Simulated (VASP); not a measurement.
Input of a VASP 6.6.1 run:

File INCAR:

```
PREC = Accurate ; ENCUT = 520
EDIFF = 1E-7 ; ISMEAR = 0
SIGMA = 0.1 ; LREAL = False
LASPH = True ; NELM = 80
ALGO = Normal ; ISIF = 2
LWAVE = False ; LCHARG = False
GGA = PE ; NBANDS = 22
```

File KPOINTS:

```
Automatic mesh
0
Gamma
  10 10 6
```

File POSCAR:

```
AlCrBN2
1.0
    3.5098804829      0.0000000000      0.0000000000
    0.0000000000      3.5098804829      0.0000000000
    0.0000000000      0.0000000000      6.2081718190
Al Cr B N
1 1 1 2
Direct
    0.0000000000      0.0000000000      0.5000000000
    0.5000000000      0.5000000000      0.5000000000
    0.5000000000      0.5000000000      0.0000000000
    0.5000000000      0.5000000000      0.7851803204
    0.5000000000      0.5000000000      0.2148196796
```

Potentials or basis: VASP PAW PBE potentials, release 64 (Al, Cr_pv, B, N).

The run is started by

```sh
$ cat potpaw_PBE.64/Al/POTCAR potpaw_PBE.64/Cr_pv/POTCAR potpaw_PBE.64/B/POTCAR potpaw_PBE.64/N/POTCAR > POTCAR
$ mpirun -np 1 vasp_std > vasp.out
```

Question: Estimate the largest force.

Answer: 0.027 eV/Å.

Question: Estimate the band gap on the k mesh.

Answer: Zero (bands 14 and 15 overlap by 0.45 eV).

Question: Estimate the pressure.

Answer: -0.2 GPa.

Stress tensor (GPa, compression positive):
```
-0.16  0.00  0.00
 0.00 -0.16  0.00
 0.00  0.00 -0.30
```

Caveat: the run has no spin polarisation. With open d or f shells a metallic result of PBE can be an artefact of self-interaction; +U or a hybrid may open a gap.

A run of the PBE single point behind this (5 atoms in its input) took 66 s on one MPI rank of Intel Xeon 8481C. The host was shared with other jobs.
